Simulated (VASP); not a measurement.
Here is a VASP 6.6.1 calculation.

File INCAR:

```
SYSTEM = TiCo
ALGO = Normal
EDIFF = 1E-6
ENCUT = 690
GGA = PE
GGA_COMPAT = .False.
ISIF = 2
ISMEAR = 0
ISPIN = 2
LASPH = .True.
LCHARG = .True.
LDAU = .True.
LDAUJ = 0.98 0
LDAUL = 2 -1
LDAUPRINT = 1
LDAUTYPE = 1
LDAUU = 3.1 0
LELF = .True.
LMAXMIX = 4
LORBIT = 11
LREAL = .False.
LVHAR = .True.
LWAVE = .False.
MAGMOM = 0 0.6
NBANDS = 26
NELM = 200
PREC = Accurate
SIGMA = 0.1
```

File KPOINTS:

```
k-points
0
Gamma
  4 4 4
  0 0 0
```

File POSCAR:

```
TiCo
1.0
    2.9861109900      0.0000000000      0.0000000000
    0.0000000000      2.9861109900      0.0000000000
    0.0000000000      0.0000000000      2.9861109900
Ti Co
1 1
Direct
    0.0000000000      0.0000000000      0.0000000000
    0.5000000000      0.5000000000      0.5000000000
```

Potentials or basis: VASP PAW PBE potentials, release 64 (Ti_sv, Co_sv).

Launch:

```console
$ cat potpaw_PBE.64/Ti_sv/POTCAR potpaw_PBE.64/Co_sv/POTCAR > POTCAR
$ mpirun -np 1 vasp_std > vasp.out
```

(1) What does it give for the pressure?

(2) Predict the net moment.

(3) Predict the site moments.

## Answers

(1) 1.9 GPa.

(2) 0.63 μB per cell.

(3) Ti -0.09; Co +0.75 μB.

Caveat: the k points lie up to 0.53 Å⁻¹ apart; the U is typed as a test and isn't derived for this compound.

Cost: the PBE+U single point behind this (2 atoms in its input) took 2.6 min of wall time on one MPI rank of Intel Xeon Platinum 8259CL (Skylake/Cascade Lake). The host was shared with other jobs, which can slow a run.
